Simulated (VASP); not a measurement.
Ni, 4 atoms in the cell. The structure is hexagonal, space group P6_3/mmc (No. 194). The conventional cell has a = 3.113 Å, b = 3.113 Å, c = 5.137 Å, α = 90.00°, β = 90.00°, γ = 120.00°. Ni (site symmetry 3m) has 4 Ni at 1.91 to 1.93 Å within 2.5 Å. This isn't the form of Ni at room conditions, which is fcc.

```yaml
Program: VASP 6.6.1
Task: relaxation of cell and atoms
Functional: PBE
Potentials_or_basis: VASP PAW PBE potentials, release 64 (Ni)
Cutoff: 600 eV
k_mesh: 6 × 6 × 4
Occupations: gaussian, width 0.1 eV
Spin: collinear spin, ferromagnetic start
Starting_moments: "[0.83, 0.83, 0.83, 0.83] μB"
Dipole_correction: no
Further_INCAR_settings: ALGO = Normal; EDIFF = 1e-06; IBRION = 2; EDIFFG = -0.04; NSW = 90; ISIF = 3
```

Potentials or basis: VASP PAW PBE potentials, release 64 (Ni).

Run with:

```sh
$ cat potpaw_PBE.64/Ni/POTCAR > POTCAR
$ mpirun -np 1 vasp_std > vasp.out
```

Hardware: 1 thread of Intel(R) Xeon(R) 6975P-C (Granite Rapids), on a shared host.

Question: How long does it take, and how much memory?

Answer: Wall time 17 min on 1 thread of Intel(R) Xeon(R) 6975P-C (Granite Rapids) (shared host), peak memory 0.22 GiB. Counts: scf iterations 381, k points 21, ion steps 43.
